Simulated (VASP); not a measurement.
A run of VASP 6.6.1 is set up as follows.

INCAR

```
  PREC = Accurate
  ENCUT = 520
  EDIFF = 1E-6
  ISMEAR = 0
  SIGMA = 0.02
  LREAL = F
  LASPH = T
  NELM = 100
  ALGO = Fast
  ISIF = 2
  LWAVE = F
  LCHARG = T
  GGA = PE
  LELF = T
  LVHAR = T
  NBANDS = 62
```

Contents of KPOINTS:

```
regular mesh
0
Gamma
  6 4 6
```

POSCAR

```
ZnWO4
1.0
    4.7320033940      0.0000000000     -0.0117271607
    0.0000000000      5.8229889856      0.0000000000
   -0.0656780898      0.0000000000      4.9568782278
Zn W O
2 2 8
Direct
    0.5000000000      0.6825691153      0.2500000000
    0.5000000000      0.3174308847      0.7500000000
    0.0000000000      0.1811048591      0.2500000000
    0.0000000000      0.8188951409      0.7500000000
    0.2150470473      0.1056785784      0.9375598377
    0.7849529527      0.1056785784      0.5624401623
    0.7849529527      0.8943214216      0.0624401623
    0.2150470473      0.8943214216      0.4375598377
    0.2553301771      0.3726209883      0.4034736071
    0.7446698229      0.3726209883      0.0965263929
    0.7446698229      0.6273790117      0.5965263929
    0.2553301771      0.6273790117      0.9034736071
```

Potentials or basis: VASP PAW PBE potentials, release 64 (Zn, W_sv, O).

The run is started by

```sh
$ cat potpaw_PBE.64/Zn/POTCAR potpaw_PBE.64/W_sv/POTCAR potpaw_PBE.64/O/POTCAR > POTCAR
$ mpirun -np 1 vasp_std > vasp.out
```

What does it give for the pressure?

1.9 GPa.

Predict the largest force.

0.312 eV/Å.

Stress tensor (GPa, compression positive):
```
2.08 0.00 0.12
0.00 1.57 0.00
0.12 0.00 2.03
```

The PBE single point behind this (12 atoms in its input) took 5.1 min on one MPI rank of Intel Xeon 6975P-C (Granite Rapids). The host was shared with other jobs, which can slow a run.
